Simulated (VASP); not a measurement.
# BaF2: single point with PBEsol

BaF2:

```xyz
3
Lattice="0.0000 3.0382 3.0382 3.0382 0.0000 3.0382 3.0382 3.0382 0.0000" Properties=species:S:1:pos:R:3 pbc="T T T"
Ba    0.0000    0.0000    0.0000
F     1.5191    1.5191    1.5191
F     4.5573    4.5573    4.5573
```

- Program: VASP 6.6.1
- Task: single point
- Functional: PBEsol
- Potentials or basis: VASP PAW PBE potentials, release 64 (Ba_sv, F_h)
- Cutoff: 1350 eV
- k mesh: 6 × 6 × 6
- Occupations: gaussian, width 0.01 eV
- Spin: no spin polarisation

```json
{"Pressure": "3.3 GPa", "Band gap on the k mesh": "6.90 eV (least direct gap 6.99 eV)"}
```

Levels at points of the mesh, in eV from the valence-band top:
```
           k point  band 10  band 11  band 12  band 13  band 14  band 15
(0.00, 0.00, 0.00)    -0.09    -0.09    -0.09     6.90     9.34     9.34
(0.50, 0.00, 0.00)    -0.34    -0.15    -0.15     9.37     9.37     9.39
(0.50, 0.50, 0.00)    -0.27    -0.27    -0.18     7.29     9.23    11.02
```

It took 120 s on 1 thread of AMD EPYC 7R43 64-Core Processor (Zen 3), on a shared host, peak memory 0.38 GiB.

Caveat: the cell stands under pressure; the PAW data sets were made with another functional, which shifts forces and pressure a little; spin-orbit coupling is left out, which moves the levels of the heavy elements. A k mesh can miss the band edges.
